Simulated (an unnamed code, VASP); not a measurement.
**Two plane-wave programs on K2H4Pt**

File INCAR:

```
PREC = Accurate ; ENCUT = 400
EDIFF = 1E-6 ; ISMEAR = -1
SIGMA = 0.05 ; LREAL = F
LASPH = T ; NELM = 120
ALGO = Normal ; ISIF = 2
LWAVE = F ; LCHARG = T
GGA = PE ; LELF = T
LVHAR = T ; NBANDS = 45
GGA_COMPAT = F
```

File KPOINTS:

```
regular mesh
0
Gamma
  2 3 3
```

Contents of POSCAR:

```
K2H4Pt
1.0
    7.2752560000      0.3567200000      1.1419100000
   -0.9940830000      5.9159670000      0.7601680000
    1.2621750000      1.5303670000      6.6823570000
Pt H K
2 8 4
Direct
    0.0596610000      0.4378680000      0.8794380000
    0.2866740000      0.2259890000      0.0760890000
    0.3496020000      0.5095380000      0.2159190000
    0.4759780000      0.7290640000      0.2090050000
    0.2853880000      0.2650580000      0.7523720000
    0.0952840000      0.8891890000      0.3046760000
    0.3273890000      0.2067630000      0.5625360000
    0.7138240000      0.0515740000      0.8952100000
    0.6645200000      0.5367110000      0.6426560000
    0.8063020000      0.7552700000      0.6232630000
    0.6145970000      0.1658970000      0.2621130000
    0.4147250000      0.8399060000      0.8498900000
    0.9963330000      0.2738710000      0.5161630000
    0.8738920000      0.7553570000      0.1315440000
```

Input for the unnamed code:

```yaml
crystal:
  lattice:
    - [7.275256, 0.35672, 1.14191]
    - [-0.994083, 5.915967, 0.760168]
    - [1.262175, 1.530367, 6.682357]
  atoms:
    - { symbol: Pt, position: [0.059661, 0.437868, 0.879438] }
    - { symbol: Pt, position: [0.286674, 0.225989, 0.076089] }
    - { symbol: H, position: [0.349602, 0.509538, 0.215919] }
    - { symbol: H, position: [0.475978, 0.729064, 0.209005] }
    - { symbol: H, position: [0.285388, 0.265058, 0.752372] }
    - { symbol: H, position: [0.095284, 0.889189, 0.304676] }
    - { symbol: H, position: [0.327389, 0.206763, 0.562536] }
    - { symbol: H, position: [0.713824, 0.051574, 0.89521] }
    - { symbol: H, position: [0.66452, 0.536711, 0.642656] }
    - { symbol: H, position: [0.806302, 0.75527, 0.623263] }
    - { symbol: K, position: [0.614597, 0.165897, 0.262113] }
    - { symbol: K, position: [0.414725, 0.839906, 0.84989] }
    - { symbol: K, position: [0.996333, 0.273871, 0.516163] }
    - { symbol: K, position: [0.873892, 0.755357, 0.131544] }
hamiltonian:
  xc: pbe
  pseudopotentials: { kind: paw }
basis:
  ecutwfc: 420
kpoints:
  mp_grid: { grid: [2, 3, 3] }
scf:
  occupations: { method: fermi_dirac, width: 0.05 }
  lower_state_search: "off"
output:
  forces: true
  stress: true
  write_density: true
  write_potential: true
  elf: true
  volumetric_format: npy
```

Alike in both runs: task single point; functional PBE; k mesh 2 × 3 × 3; occupations fermi-dirac, width 0.05 eV; no spin polarisation.

|  | VASP | unnamed code |
| --- | --- | --- |
| version | VASP 6.6.1 | unnamed code |
| potentials or method | VASP PAW PBE potentials, release 64 (Pt, H, K_sv) | PAW, plane waves, scalar-relativistic |
| plane-wave cutoff (eV) | 400 | 420 |
| valence electrons in the cell | 64 | 80 |

The unnamed code gave:

| Item | Value |
| --- | --- |
| rms of the force components (eV/Å) | 0.792 |

Task: Which values does VASP return?

Result: rms of the force components (eV/Å): 0.791.

Atom by atom the forces differ by 0.003 eV/Å (rms over components). VASP's potentials hold 64 valence electrons a cell and the unnamed code's 80, so a difference there can come from the potentials and not from the codes.

The k mesh is coarse, so the values compare programs but aren't converged. Neither program's run includes spin-orbit coupling.

Run times:

- unnamed code: 16 s of wall time on 2 threads of an Intel Xeon at 2.5 GHz (Skylake/Cascade Lake), started by `dft run input.yaml --threads 2 --pin off --max-ram 5120MiB --backend cpu --events-out ev --progress --plain --runs-dir out`.

Each run was timed once on a shared host, so it is rough. A run may also have computed things that aren't shown. The unnamed code was a development build. These times show the scale of the cost.
